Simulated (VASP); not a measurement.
# Cl (Fd-3m) in VASP: single point with PBEsol

Aim: the single point of Cl with PBEsol.

Everything below comes from runs of VASP 6.6.1. Logs are shortened: lines on timing, memory, paths and dates and some standing lists are left out, and cuts for length are marked.

### Step 1. The cell of the first run

The structure is cubic, space group Fd-3m (No. 227). Conventional cell: a = 4.439 Å, b = 4.439 Å, c = 4.439 Å, α = 90.00°, β = 90.00°, γ = 90.00°. Within 2.5 Å of Cl (site symmetry -43m) lie 4 Cl at 1.92 Å.

### Step 2. Single point, PBEsol

The input, INCAR:

```
PREC = Accurate ; ENCUT = 500
EDIFF = 1E-6 ; ISMEAR = -1
SIGMA = 0.08 ; LREAL = F
LASPH = T ; NELM = 120
ALGO = Normal ; ISIF = 2
LWAVE = F ; LCHARG = F
GGA = PS ; NBANDS = 14
GGA_COMPAT = F
```

The input, KPOINTS:

```
Automatic mesh
0
Gamma
  14 14 14
```

The input, POSCAR:

```
Cl
1.0
    0.0000000000      2.2195754804      2.2195754804
    2.2195754804      0.0000000000      2.2195754804
    2.2195754804      2.2195754804      0.0000000000
Cl
2
Direct
   -0.1250000000     -0.1250000000     -0.1250000000
    0.1250000000      0.1250000000      0.1250000000
```

Potentials or basis: VASP PAW PBE potentials, release 64 (Cl).

Run with:

```
$ cat potpaw_PBE.64/Cl/POTCAR > POTCAR
$ mpirun -np 1 vasp_std > vasp.out
```

OUTCAR:

```text
PREC = Accurate
   ENCUT = 500
   EDIFF = 1E-6
   ISMEAR = -1
   LREAL = F
   LASPH = T
   NELM = 120
   ISIF = 2
   GGA = PS

 ion  position               nearest neighbor table
   1  0.875  0.875  0.875-   2 1.92   2 1.92   2 1.92   2 1.92
   2  0.125  0.125  0.125-   1 1.92   1 1.92   1 1.92   1 1.92

  LATTYP: Found a face centered cubic cell.
 ALAT       =     4.4391509608

  Lattice vectors:

 A1 = (   0.0000000000,   2.2195754804,   2.2195754804)
 A2 = (   2.2195754804,   0.0000000000,   2.2195754804)
 A3 = (   2.2195754804,   2.2195754804,   0.0000000000)

Analysis of symmetry for initial positions (statically):
=====================================================================
 Subroutine PRICEL returns:
 Original cell was already a primitive cell.

 Routine SETGRP: Setting up the symmetry group for a
 face centered cubic supercell.

 Subroutine GETGRP returns: Found 48 space group operations
 (whereof 12 operations were pure point group operations)
 out of a pool of 48 trial point group operations.

The static configuration has the point symmetry D_3d.
 The point group associated with its full space group is O_h .

Analysis of symmetry for dynamics (positions and initial velocities):
=====================================================================
 Subroutine PRICEL returns:
 Original cell was already a primitive cell.

 Routine SETGRP: Setting up the symmetry group for a
 face centered cubic supercell.

 Subroutine GETGRP returns: Found 48 space group operations
 (whereof 12 operations were pure point group operations)
 out of a pool of 48 trial point group operations.

The dynamic configuration has the point symmetry D_3d.
 The point group associated with its full space group is O_h .

 Subroutine INISYM returns: Found 48 space group operations
 (whereof 12 operations are pure point group operations),
 and found     1 'primitive' translations

----------------------------------------------------------------------------------------

                                     Primitive cell

  volume of cell :      21.8695

  direct lattice vectors                    reciprocal lattice vectors
     0.000000000  2.219575480  2.219575480    -0.225268302  0.225268302  0.225268302
     2.219575480  0.000000000  2.219575480     0.225268302 -0.225268302  0.225268302
     2.219575480  2.219575480  0.000000000     0.225268302  0.225268302 -0.225268302

  length of vectors
[... 91 lines left out ...]
   TEBEG  =    0.0;   TEEND  =   0.0 temperature during run
   PSTRESS=    0.0 pullay stress
   NELECT =      14.0000    total number of electrons
   NUPDOWN=      -1.0000    fix difference up-down
   EMIN   =  10.00;   EMAX   =-10.00  energy-range for DOS
   EFERMI =   0.00;   METHOD = LEGACY
   ISMEAR =    -1;   SIGMA  =   0.08  broadening in eV -4-tet -1-fermi 0-gaus
   EFERMI_NEDOS =   21; number of points for ismear=-14 and -15
   IALGO  =     38    algorithm
   IMIX   =      4    mixing-type and parameters
     AMIX     =   0.40;   BMIX     =  1.00
     AMIX_MAG =   1.60;   BMIX_MAG =  1.00
  volume/ion in A,a.u.               =      10.93        73.79
  Fermi-wavevector in a.u.,A,eV,Ry     =   1.410926  2.666264 27.085286  1.990712
  Thomas-Fermi vector in A             =   2.532830
   LORBIT       =      0    0 simple, 1 ext, 2 COOP (PROOUT), +10 PAW based schemes
   GGA     = PS    functional components
   LHFCALC =     F    Hartree Fock is set to
   AEXX    =    0.0000 exact exchange contribution
   IVDW    =     0    specifies the selected vdW correction
   LEPSILON=     F    determine dielectric tensor
   LRPA    =     F    only Hartree local field effects (RPA)
 non-spin polarized calculation
  energy-cutoff  :      500.00
  volume of cell :       21.87
 maximum number of plane-waves:       568
   NGX = 11   NGY = 11   NGZ = 11

 number of electron      14.0000002 magnetization

 Free energy of the ion-electron system (eV)
  ---------------------------------------------------
  ext. energy  EPLUGINS =         0.00000000
  ---------------------------------------------------
  free energy    TOTEN  =         7.30858878 eV

  energy without entropy =        7.32695218  energy(sigma->0) =        7.31777048

 E-fermi :  13.8045     XC(G=0): -12.8144

 val. band max:       13.7902687020   @ k =  -0.2857   0.4286   0.2143
 cond. band min:      13.8061272677   @ k =   0.3571   0.2857   0.0714
 fundamental gap:      0.0158585657
 Fermi energy:        13.8045279753

 k-point     1 :       0.0000    0.0000    0.0000
  band No.  band energies     occupation
      1     -12.7497      2.00000
      2       4.2271      2.00000
      3       4.2271      2.00000
      4       4.2271      2.00000
      5       5.0707      2.00000
      6       9.3804      2.00000
      7       9.3804      2.00000
      8       9.3804      2.00000
      9      19.6481      0.00000
     10      19.9218      0.00000
     11      19.9218      0.00000
     12      25.4630      0.00000
     13      25.4630      0.00000
     14      25.4630      0.00000
[... 377 lines left out ...]
      1     -11.5188      2.00000
      2      -1.7325      2.00000
      3       2.5066      2.00000
      4       2.6305      2.00000
      5       8.4400      2.00000
      6       9.5645      2.00000
      7      12.0771      2.00000
      8      12.7742      1.99999
      9      17.7661      0.00000
     10      20.9364      0.00000
     11      22.4173      0.00000
     12      26.1844      0.00000
     13      27.7426      0.00000
     14      29.7287      0.00000

 [... further k-points ...]

------------------------ aborting loop because EDIFF is reached ----------------------------------------

  FORCE on cell =-STRESS in cart. coord.  units (eV):
  Direction    XX          YY          ZZ          XY          YZ          ZX
  --------------------------------------------------------------------------------------
  -------------------------------------------------------------------------------------
  Total       22.1348795     22.1348795     22.1348795     -0.0000000      0.0000000     -0.0000000
  in kB     1621.6158938   1621.6158938   1621.6158938     -0.0000000      0.0000000     -0.0000000
  external PRESSURE =    1621.6158938 kB  Pullay stress =       0.0000000 kB

 VOLUME and BASIS-vectors are now :
 -----------------------------------------------------------------------------
  energy-cutoff  :      500.00
  volume of cell :       21.87
      direct lattice vectors                 reciprocal lattice vectors
     0.000000000  2.219575480  2.219575480    -0.225268302  0.225268302  0.225268302
     2.219575480  0.000000000  2.219575480     0.225268302 -0.225268302  0.225268302
     2.219575480  2.219575480  0.000000000     0.225268302  0.225268302 -0.225268302

 POSITION                                       TOTAL-FORCE (eV/Angst)
 -----------------------------------------------------------------------------------
      3.88426      3.88426      3.88426        -0.000000     -0.000000     -0.000000
      0.55489      0.55489      0.55489         0.000000      0.000000      0.000000
 -----------------------------------------------------------------------------------
    total drift:                                0.000000      0.000000      0.000000

  FREE ENERGIE OF THE ION-ELECTRON SYSTEM (eV)
  ---------------------------------------------------
  free  energy   TOTEN  =         7.3085887769 eV

  energy  without entropy=        7.3269521769  energy(sigma->0) =        7.31777048
```

OSZICAR:

```text
N       E                     dE             d eps       ncg     rms          rms(c)
DAV:   1     0.719111988101E+02    0.71911E+02   -0.69719E+03  2920   0.912E+02
DAV:   2     0.980805483408E+01   -0.62103E+02   -0.56246E+02  4128   0.181E+02
DAV:   3     0.732193207598E+01   -0.24861E+01   -0.24628E+01  3656   0.357E+01
DAV:   4     0.730464095802E+01   -0.17291E-01   -0.17288E-01  3530   0.353E+00
DAV:   5     0.730446311500E+01   -0.17784E-03   -0.17784E-03  3734   0.346E-01    0.744E+01
DAV:   6     0.730832299451E+01    0.38599E-02   -0.44618E-03  3524   0.452E-01    0.444E+01
DAV:   7     0.730840089350E+01    0.77899E-04   -0.53633E-03  3638   0.512E-01    0.188E-01
DAV:   8     0.730856908243E+01    0.16819E-03   -0.31530E-04  3308   0.125E-01    0.638E-02
DAV:   9     0.730858931930E+01    0.20237E-04   -0.64921E-05  3746   0.537E-02    0.461E-02
DAV:  10     0.730858877690E+01   -0.54239E-06   -0.18029E-06  3132   0.100E-02
   1 F= 0.73085888E+01 E0= 0.73177705E+01  d E =-.183634E-01
```

stdout:

```text
POSCAR found type information on POSCAR Cl
 POSCAR found :  1 types and       2 ions
 scaLAPACK will be used
 -----------------------------------------------------------------------------
|                                                                             |
|                                                                             |
|     You enforced a specific xc type in the INCAR file but a different       |
|     I HOPE YOU KNOW WHAT YOU ARE DOING!                                     |
|                                                                             |
 -----------------------------------------------------------------------------

 LDA part: xc-table for (Slater+PW92), standard interpolation
 POSCAR, INCAR and KPOINTS ok, starting setup
 FFT: planning ... GRIDC
 FFT: planning ... GRID_SOFT
 FFT: planning ... GRID
 WAVECAR not read
 entering main loop
```

It took 20 s on 1 thread of Intel Xeon (Emerald Rapids), shared host; peak memory 0.14 GiB.

Results:

| Item | Value |
| --- | --- |
| Free energy | 7.3086 eV |
| Pressure | 162.2 GPa |
| Band gap on the k mesh | zero (bands 7 and 8 overlap by 8.07 eV) |

Levels at points of the mesh, in eV from the Fermi level:
```
           k point  band 4  band 5  band 6  band 7  band 8  band 9  band 10  band 11
(0.00, 0.00, 0.00)   -9.58   -8.73   -4.42   -4.42   -4.42    5.84     6.12     6.12
(0.50, 0.00, 0.00)  -11.01   -7.51   -2.47   -2.47    3.87    8.04     9.24     9.25
(0.50, 0.50, 0.00)  -12.77   -5.79   -5.79    3.64    3.64    8.41     8.41    10.05
```

Caveat: the cell stands under pressure; the PAW data sets were made with another functional, which shifts forces and pressure a little.
